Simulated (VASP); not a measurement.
A run of VASP 6.6.1:

The input INCAR:

```
SYSTEM = LiNbO3
PREC     = Accurate       ! precision mode
ENCUT    = 520            ! plane-wave cutoff, eV
EDIFF    = 1E-7           ! SCF threshold, eV
ISMEAR   = 0              ! smearing method
SIGMA    = 0.05           ! smearing width, eV
LREAL    = Auto         
LASPH    = .True.         ! aspherical terms in the spheres
NELM     = 100            ! most SCF steps
ALGO     = Normal         ! electronic algorithm
ISIF     = 2              ! what is computed and relaxed
LWAVE    = .False.        ! write WAVECAR
LCHARG   = .False.        ! write CHGCAR
GGA      = PE             ! functional
ISYM     = 0            
NBANDS   = 84             ! bands
LUSENCCL = .False.
```

The input KPOINTS:

```
regular mesh
0
Gamma
  5 5 3
  0 0 0
```

File POSCAR:

```
LiNbO3
1.0
   -5.1896854048      0.0000000000      0.0000000000
   -2.5948427024     -4.4943993982      0.0000000000
   -2.5948427024     -1.4981331327     13.8443622691
Li Nb O
4 4 12
Direct
    0.4268748151      0.4268748151      0.4216755548
    0.8727011388      0.8727011388      0.0841965837
    0.1497879769      0.1497879769      0.2529360692
    0.7039616532      0.7039616532      0.5904150404
    0.5217766888      0.5217766888      0.1369699335
    1.0759503651      1.0759503651      0.4744489046
    0.3530372033      0.3530372033      0.6431883902
    0.7988635270      0.7988635270      0.3057094191
    0.3495208849      0.7126203627      0.5380158342
    0.7953472086      0.1584466864      0.2005368631
    0.1021429182      0.3495208849      0.5380158342
    0.5479692419      0.7953472086      0.2005368631
    0.7126203627      0.1021429182      0.5380158342
    0.1584466864      0.5479692419      0.2005368631
    0.5182603705      0.2708824038      0.0317973775
    0.0724340467      0.8250560800      0.3692763487
    0.2708824038      0.8813598483      0.0317973775
    0.8250560800      0.4355335245      0.3692763487
    0.8813598483      0.5182603705      0.0317973775
    0.4355335245      0.0724340467      0.3692763487
```

Potentials or basis: VASP PAW PBE potentials, release 64 (Li_sv, Nb_sv, O).

Run with:

```bash
$ cat potpaw_PBE.64/Li_sv/POTCAR potpaw_PBE.64/Nb_sv/POTCAR potpaw_PBE.64/O/POTCAR > POTCAR
$ mpirun -np 1 vasp_std > vasp.out
```

Hardware: 1 × NVIDIA H100 80GB with 1 thread of AMD EPYC 7R13 Processor (Zen 3) (shared host).

Task: How long does it take, and how much memory?

Result: Wall time 8.3 min on 1 × NVIDIA H100 80GB with 1 thread of AMD EPYC 7R13 Processor (Zen 3), on a shared host, peak memory 1.8 GiB. Counts: scf iterations 31, k points 38.
